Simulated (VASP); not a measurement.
# FeSi2 (P4/mmm) in VASP: a series of runs, part 2 of 2

VASP 6.6.1. The steps go on from the part before.

## (4) Single point, PBEsol

This run uses another cell than the first one, of 11.95 Å³/atom.

INCAR reads:

```
SYSTEM = FeSi2
  PREC = Accurate
  ENCUT = 520
  EDIFF = 1E-7
  ISMEAR = 0
  SIGMA = 0.1
  LREAL = .FALSE.
  LASPH = .TRUE.
  NELM = 80
  ALGO = Normal
  ISIF = 2
  LWAVE = .FALSE.
  LCHARG = .TRUE.
  GGA = PS
  LELF = .TRUE.
  LVHAR = .TRUE.
  NBANDS = 15
```

KPOINTS reads:

```
regular mesh
0
G
  16 16 8
  0 0 0
```

POSCAR reads:

```
FeSi2
1.0
    2.6562456304      0.0000000000      0.0000000000
    0.0000000000      2.6562456304      0.0000000000
    0.0000000000      0.0000000000      5.0821497173
Fe Si
1 2
Direct
    0.0000000000      0.0000000000      0.0000000000
    0.5000000000      0.5000000000      0.2725307759
    0.5000000000      0.5000000000      0.7274692241
```

Potentials or basis: VASP PAW PBE potentials, release 64 (Fe, Si).

Launch:

```
$ cat potpaw_PBE.64/Fe/POTCAR potpaw_PBE.64/Si/POTCAR > POTCAR
$ mpirun -np 1 vasp_std > vasp.out
```

OUTCAR:

```text
SYSTEM = FeSi2
   PREC = Accurate
   ENCUT = 520
   EDIFF = 1E-7
   ISMEAR = 0
   LREAL = .FALSE.
   LASPH = .TRUE.
   NELM = 80
   ISIF = 2
   GGA = PS

 ion  position               nearest neighbor table
   1  0.000  0.000  0.000-   2 2.33   3 2.33   2 2.33   3 2.33   2 2.33   3 2.33   2 2.33   3 2.33

   2  0.500  0.500  0.273-   3 2.31   1 2.33   1 2.33   1 2.33   1 2.33   3 2.77
   3  0.500  0.500  0.727-   2 2.31   1 2.33   1 2.33   1 2.33   1 2.33   2 2.77

  LATTYP: Found a simple tetragonal cell.
 ALAT       =     2.6562456304
 C/A-ratio  =     1.9132830410

  Lattice vectors:

 A1 = (   2.6562456304,   0.0000000000,   0.0000000000)
 A2 = (   0.0000000000,   2.6562456304,   0.0000000000)
 A3 = (   0.0000000000,   0.0000000000,   5.0821497173)

Analysis of symmetry for initial positions (statically):
=====================================================================
 Subroutine PRICEL returns:
 Original cell was already a primitive cell.

 Routine SETGRP: Setting up the symmetry group for a
 simple tetragonal supercell.

 Subroutine GETGRP returns: Found 16 space group operations
 (whereof 16 operations were pure point group operations)
 out of a pool of 16 trial point group operations.

The static configuration has the point symmetry D_4h.

Analysis of symmetry for dynamics (positions and initial velocities):
=====================================================================
 Subroutine PRICEL returns:
 Original cell was already a primitive cell.

 Routine SETGRP: Setting up the symmetry group for a
 simple tetragonal supercell.

 Subroutine GETGRP returns: Found 16 space group operations
 (whereof 16 operations were pure point group operations)
 out of a pool of 16 trial point group operations.

The dynamic configuration has the point symmetry D_4h.

 Subroutine INISYM returns: Found 16 space group operations
 (whereof 16 operations are pure point group operations),
 and found     1 'primitive' translations

----------------------------------------------------------------------------------------

                                     Primitive cell

  volume of cell :      35.8578

  direct lattice vectors                    reciprocal lattice vectors
     2.656245630  0.000000000  0.000000000     0.376471208  0.000000000  0.000000000
     0.000000000  2.656245630  0.000000000     0.000000000  0.376471208  0.000000000
     0.000000000  0.000000000  5.082149717     0.000000000  0.000000000  0.196767127

  length of vectors
     2.656245630  2.656245630  5.082149717     0.376471208  0.376471208  0.196767127

  position of ions in fractional coordinates (direct lattice)
     0.000000000  0.000000000  0.000000000
     0.500000000  0.500000000  0.272530776
     0.500000000  0.500000000  0.727469224

  ion indices of the primitive-cell ions
   primitive index   ion index
                 1           1
                 2           2
                 3           3

----------------------------------------------------------------------------------------

 KPOINTS: regular mesh

Automatic generation of k-mesh.
 Grid dimensions read from file:
 generate k-points for:   16   16    8

[... 24 lines left out ...]
  0.250000  0.000000  0.000000      4.000000
  0.312500  0.000000  0.000000      4.000000
[... 16 lines left out ...]
  0.437500  0.125000  0.000000      8.000000
  0.500000  0.125000  0.000000      4.000000
 [... further k-points ...]
   k-points           NKPTS =    225   k-points in BZ     NKDIM =    225   number of bands    NBANDS=     15
   number of dos      NEDOS =    301   number of ions     NIONS =      3
   total plane-waves  NPLWV =  16000
   dimension x,y,z NGX =    20 NGY =   20 NGZ =   40
   dimension x,y,z NGXF=    40 NGYF=   40 NGZF=   80
   ions per type =               1   2
   NGX,Y,Z   is equivalent  to a cutoff of  12.52, 12.52, 13.08 a.u.
   NGXF,Y,Z  is equivalent  to a cutoff of  25.03, 25.03, 26.17 a.u.
 SYSTEM =  FeSi2
   PREC   = accura    normal or accurate (medium, high low for compatibility)
   ISTART =      0    job   : 0-new  1-cont  2-samecut
   ICHARG =      2    charge: 1-file 2-atom 10-const
   ISPIN  =      1    spin polarized calculation?
   LNONCOLLINEAR =      F non collinear calculations
   LSORBIT =      F    spin-orbit coupling
   LASPH  =      T    aspherical Exc in radial PAW
   ENCUT  =  520.0 eV  38.22 Ry    6.18 a.u.   4.94  4.94  9.45*2*pi/ulx,y,z
   NELM   =     80;   NELMIN=  2; NELMDL= -5     # of ELM steps
   EDIFF  = 0.1E-06   stopping-criterion for ELM
   LREAL  =      F    real-space projection
   EDIFFG = 0.1E-05   stopping-criterion for IOM
   NSW    =      0    number of steps for IOM
   IBRION =     -1    ionic relax: 0-MD 1-quasi-New 2-CG
   NFREE  =      0    steps in history (QN), initial steepest desc. (CG)
   ISIF   =      2    stress and relaxation
   ISYM   =      2    0-nonsym 1-usesym 2-fastsym
   POTIM  = 0.5000    time-step for ionic-motion
   TEBEG  =    0.0;   TEEND  =   0.0 temperature during run
   PSTRESS=    0.0 pullay stress
   NELECT =      16.0000    total number of electrons
   NUPDOWN=      -1.0000    fix difference up-down
   EMIN   =  10.00;   EMAX   =-10.00  energy-range for DOS
   EFERMI =   0.00;   METHOD = LEGACY
   ISMEAR =     0;   SIGMA  =   0.10  broadening in eV -4-tet -1-fermi 0-gaus
   EFERMI_NEDOS =   21; number of points for ismear=-14 and -15
   IALGO  =     38    algorithm
   IMIX   =      4    mixing-type and parameters
     AMIX     =   0.40;   BMIX     =  1.00
     AMIX_MAG =   1.60;   BMIX_MAG =  1.00
  volume/ion in A,a.u.               =      11.95        80.66
  Fermi-wavevector in a.u.,A,eV,Ry     =   1.250989  2.364027 21.292760  1.564974
  Thomas-Fermi vector in A             =   2.384958
   LORBIT       =      0    0 simple, 1 ext, 2 COOP (PROOUT), +10 PAW based schemes
   GGA     = PS    functional components
   LHFCALC =     F    Hartree Fock is set to
   AEXX    =    0.0000 exact exchange contribution
   IVDW    =     0    specifies the selected vdW correction
   LEPSILON=     F    determine dielectric tensor
   LRPA    =     F    only Hartree local field effects (RPA)
 non-spin polarized calculation
 Gauss-broadening in eV      SIGMA  =   0.10
  energy-cutoff  :      520.00
  volume of cell :       35.86
 maximum number of plane-waves:      1000
 NGX is ok and might be reduce to    20

 number of electron      16.0000003 magnetization

 Free energy of the ion-electron system (eV)
  ---------------------------------------------------
  ext. energy  EPLUGINS =         0.00000000
  ---------------------------------------------------
  free energy    TOTEN  =       -21.94336544 eV

  energy without entropy =      -21.93844625  energy(sigma->0) =      -21.94090584

 E-fermi :  10.3095     XC(G=0): -12.2182

 val. band max:       10.2969703472   @ k =   0.5000   0.3750   0.0000
 cond. band min:      10.3226925630   @ k =   0.3750   0.1875   0.0000
 fundamental gap:      0.0257222158
 Fermi energy:        10.3094547962

 k-point     1 :       0.0000    0.0000    0.0000
  band No.  band energies     occupation
      1      -3.8832      2.00000
      2       1.0007      2.00000
      3       2.1313      2.00000
      4       6.5958      2.00000
      5       8.5611      2.00000
      6       8.7678      2.00000
      7       8.7678      2.00000
      8       9.6894      2.00000
      9      15.0581      0.00000
     10      15.0581      0.00000
     11      16.9235      0.00000
     12      17.4768      0.00000
     13      18.3955      0.00000
     14      18.5244      0.00000
[... 401 lines left out ...]
      2       2.4690      2.00000
      3       3.4572      2.00000
      4       5.6841      2.00000
      5       6.2583      2.00000
      6       7.2896      2.00000
      7       8.3374      2.00000
      8       9.5094      2.00000
      9      10.3987      0.20676
     10      11.9018      0.00000
     11      12.7030      0.00000
     12      15.7448      0.00000
     13      18.8182      0.00000
     14      19.3222      0.00000
     15      21.3491      0.00000

 [... further k-points ...]
[... 5 lines left out ...]
  --------------------------------------------------------------------------------------
  -------------------------------------------------------------------------------------
  Total        1.0070964      1.0070964      1.0170016      0.0000000      0.0000000      0.0000000
  in kB       44.9984636     44.9984636     45.4410452      0.0000000      0.0000000      0.0000000
  external PRESSURE =      45.1459908 kB  Pullay stress =       0.0000000 kB

 VOLUME and BASIS-vectors are now :
 -----------------------------------------------------------------------------
  energy-cutoff  :      520.00
  volume of cell :       35.86
      direct lattice vectors                 reciprocal lattice vectors
     2.656245630  0.000000000  0.000000000     0.376471208  0.000000000  0.000000000
     0.000000000  2.656245630  0.000000000     0.000000000  0.376471208  0.000000000
     0.000000000  0.000000000  5.082149717     0.000000000  0.000000000  0.196767127

 POSITION                                       TOTAL-FORCE (eV/Angst)
 -----------------------------------------------------------------------------------
      0.00000      0.00000      0.00000         0.000000      0.000000      0.000000
      1.32812      1.32812      1.38504         0.000000      0.000000      0.023588
      1.32812      1.32812      3.69711         0.000000      0.000000     -0.023588
 -----------------------------------------------------------------------------------
    total drift:                               -0.000000      0.000000      0.000000

  FREE ENERGIE OF THE ION-ELECTRON SYSTEM (eV)
  ---------------------------------------------------
  free  energy   TOTEN  =       -21.9433654449 eV

  energy  without entropy=      -21.9384462451  energy(sigma->0) =      -21.94090584
```

stdout:

```text
POSCAR found type information on POSCAR FeSi
 POSCAR found :  2 types and       3 ions
 scaLAPACK will be used
 -----------------------------------------------------------------------------
|                                                                             |
|                                                                             |
|     You enforced a specific xc type in the INCAR file but a different       |
|     I HOPE YOU KNOW WHAT YOU ARE DOING!                                     |
|                                                                             |
 -----------------------------------------------------------------------------

 LDA part: xc-table for (Slater+PW92), standard interpolation
 POSCAR, INCAR and KPOINTS ok, starting setup
 FFT: planning ... GRIDC
 FFT: planning ... GRID_SOFT
 FFT: planning ... GRID
 WAVECAR not read
 entering main loop
```

Run time: 2.9 min. Hardware: 1 thread of Intel Xeon 8259CL, shared host; peak memory 0.24 GiB.

Results:

```yaml
Free_energy: -21.9434 eV
Pressure: 4.5 GPa
Largest_force: 0.024 eV/Å
Band_gap_on_the_k_mesh: zero (bands 8 and 9 overlap by 0.42 eV)
```

Forces in eV/Å, atoms in the order of the input:
```
Fe   0.000  0.000  0.000
Si   0.000  0.000  0.024
Si   0.000  0.000 -0.024
```

Caveat: the cell stands under pressure; the PAW data sets were made with another functional, which shifts forces and pressure a little; the run has no spin polarisation. Spin polarisation is off, so any magnetic state and its effect on volume and gap are missing.

## (5) Single point, PBEsol

This run uses another cell than the first one, of 12.13 Å³/atom.

INCAR reads:

```
SYSTEM = FeSi2
PREC = Accurate ; ENCUT = 520
EDIFF = 1E-6 ; ISMEAR = 0
SIGMA = 0.1 ; LREAL = .FALSE.
LASPH = .TRUE. ; NELM = 60
ALGO = Normal ; ISIF = 2
LWAVE = .FALSE. ; LCHARG = .FALSE.
GGA = PS ; NBANDS = 15
```

KPOINTS reads:

```
Automatic mesh
0
G
  16 16 8
  0 0 0
```

POSCAR reads:

```
FeSi2
1.0
    2.6710067077      0.0000000000      0.0000000000
    0.0000000000      2.6710067077      0.0000000000
    0.0000000000      0.0000000000      5.1000394393
Fe Si
1 2
Direct
    0.0000000000      0.0000000000      0.0000000000
    0.5000000000      0.5000000000      0.2720881920
    0.5000000000      0.5000000000      0.7279118080
```

Launch:

```
$ cat potpaw_PBE.64/Fe/POTCAR potpaw_PBE.64/Si/POTCAR > POTCAR
$ mpirun -np 1 vasp_std > vasp.out
```

Run time: 2.7 min. Hardware: 1 thread of Intel Xeon 8259CL, shared host; peak memory 0.24 GiB.

Results (log left out):

```
Free energy            : -21.9531 eV
Pressure               : 1.5 GPa
Largest force          : 0.021 eV/Å
Band gap on the k mesh : zero (bands 8 and 9 overlap by 0.39 eV)
```

Forces on the atoms (eV/Å):
```
Fe   0.000  0.000  0.000
Si   0.000  0.000  0.021
Si   0.000  0.000 -0.021
```

Levels at points of the mesh, in eV from the Fermi level:
```tsv
k point	band 4	band 5	band 6	band 7	band 8	band 9	band 10	band 11	band 12	band 13
(0.00, 0.00, 0.00)	-3.65	-1.70	-1.52	-1.52	-0.63	4.65	4.65	6.58	7.15	8.04
(0.50, 0.00, 0.00)	-4.51	-3.85	-3.25	-2.09	-1.11	0.10	1.52	2.30	7.96	8.70
(0.50, 0.50, 0.00)	-4.49	-4.49	-3.27	-2.31	0.19	0.60	2.60	2.96	2.96	3.52
(0.00, 0.00, 0.50)	-3.63	-2.41	-1.57	-1.57	-0.63	2.55	5.83	5.83	6.36	6.78
(0.50, 0.00, 0.50)	-6.36	-3.23	-2.49	-2.09	-1.12	0.62	2.42	4.89	4.94	7.94
(0.50, 0.50, 0.50)	-4.52	-3.30	-3.30	-1.83	0.19	0.35	0.35	1.09	2.96	3.97
```

Caveat: the PAW data sets were made with another functional, which shifts forces and pressure a little; the run has no spin polarisation.

## (6) Overview

```tsv
cell	gap on the mesh (eV)	pressure (GPa)	largest force (eV/Å)
a = 2.575, b = 2.575, c = 4.982 Å, 3 atoms, atomic positions A	none	25.8	0.04
a = 2.621, b = 2.621, c = 5.039 Å, 3 atoms, atomic positions B	none	12.6	0.03
a = 2.656, b = 2.656, c = 5.082 Å, 3 atoms, atomic positions C	none	4.5	0.02
a = 2.671, b = 2.671, c = 5.100 Å, 3 atoms, atomic positions D	none	1.5	0.02
```

Alike in all rows: task single point; level PBEsol; potentials or basis VASP PAW PBE potentials, release 64 (Fe, Si); no spin polarisation; k mesh 16 × 16 × 8; cutoff (eV) 520; smearing gaussian 0.1 eV.

Caveats: the PAW data sets were made with another functional, which shifts forces and pressure a little; the run has no spin polarisation; the cell stands under pressure (at least some runs).

Absolute energies hang on the potentials; compare differences alone.

The gap in the log of VASP goes by the Fermi energy; the results here count the filled bands.